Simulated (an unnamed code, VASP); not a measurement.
**SnF5 in VASP and in the unnamed code**

```xyz
6
Lattice="2.1454 1.2386 3.8033 -2.1454 1.2386 3.8033 0.0000 -2.4772 3.8033" Properties=species:S:1:pos:R:3 pbc="T T T"
Sn    0.0000    0.0000    0.0000
F    -1.0731   -1.8586    5.7050
F    -1.0731    1.8586    5.7050
F     2.1461    0.0000    5.7050
F     0.0000    0.0000    4.1330
F     0.0000    0.0000    7.2770
```

Change from the starting cell: species swapped into the MgCu5 type (R32, No. 155).

Alike in both runs: functional PBE; k mesh 6 × 6 × 6; occupations gaussian, width 0.1 eV; no spin polarisation.

The unnamed code relaxed the structure, and its values are those at the end. VASP's run is a single point on that final structure, the one shown.

|  | VASP | unnamed code |
| --- | --- | --- |
| version | VASP 6.6.1 | unnamed code |
| potentials or method | VASP PAW PBE potentials, release 64 (Sn_d, F) | scalar-relativistic, plane waves, PAW |
| plane-wave cutoff (eV) | 520 | 420 |
| valence electrons in the cell | 49 | 49 |

The unnamed code gave:

| Item | Value |
| --- | --- |
| gap on the k mesh at the Fermi level (eV) | none |
| pressure (GPa) | 0.0 |

Problem. What did VASP give for the same quantities?

Solution. gap on the k mesh at the Fermi level (eV): none; pressure (GPa): -0.2.

A gap of «none» marks a metal or a gap that the smearing closes.

Time and hardware:

|  | VASP | unnamed code |
| --- | --- | --- |
| wall time | not given | 46 s |
| run on | 1 core | 1 thread |
| processor | virtual AMD Turin | Intel Xeon 6975P-C (Granite Rapids) |
| launch command | `mpirun -np 1 vasp_std > vasp.out` | `dft run input.yaml --threads 1 --pin off --max-ram 2560MiB --backend cpu --events-out ev --progress --plain --runs-dir out` |

Each time is that of a single run on a shared host, so it is rough. The unnamed code's time covers its whole relaxation, of 12 steps. The unnamed code was a development build.
